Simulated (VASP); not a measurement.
A run of VASP 6.6.1:

File INCAR:

```
SYSTEM = Co
PREC     = Accurate       ! precision mode
ENCUT    = 690            ! plane-wave cutoff, eV
EDIFF    = 1E-6           ! SCF threshold, eV
ISMEAR   = -1             ! smearing method
SIGMA    = 0.05           ! smearing width, eV
LREAL    = .False.        ! projectors in reciprocal space
LASPH    = .True.         ! aspherical terms in the spheres
NELM     = 200            ! most SCF steps
ALGO     = Normal         ! electronic algorithm
ISIF     = 2              ! what is computed and relaxed
LWAVE    = .False.        ! write WAVECAR
LCHARG   = .False.        ! write CHGCAR
ISPIN    = 2              ! spin polarisation
MAGMOM   = 1.515          ! initial moments
LORBIT   = 11             ! projections on sites
LMAXMIX  = 4              ! l up to which the mixer works
GGA      = CA             ! functional
NBANDS   = 18             ! bands
GGA_COMPAT= .False.
```

The input KPOINTS:

```
Automatic mesh
0
Gamma
  23 23 23
  0 0 0
```

POSCAR

```
Co
1.0
    2.2550773701      0.0000000000      0.0000000000
    0.0000000000      2.2550773701      0.0000000000
    0.0000000000      0.0000000000      2.2550773701
Co
1
Direct
    0.0000000000      0.0000000000      0.0000000000
```

Potentials or basis: VASP PAW LDA potentials, release 64 (Co_sv).

Launch:

```bash
$ cat potpaw_LDA.64/Co_sv/POTCAR > POTCAR
$ mpirun -np 1 vasp_std > vasp.out
```

Hardware: 1 thread of AMD EPYC 7571 (shared host).

Question: Estimate the wall time of this run.

Answer: Wall time 4.6 min on 1 thread of AMD EPYC 7571, on a shared host, peak memory 0.22 GiB. Counts: scf iterations 13, k points 364.
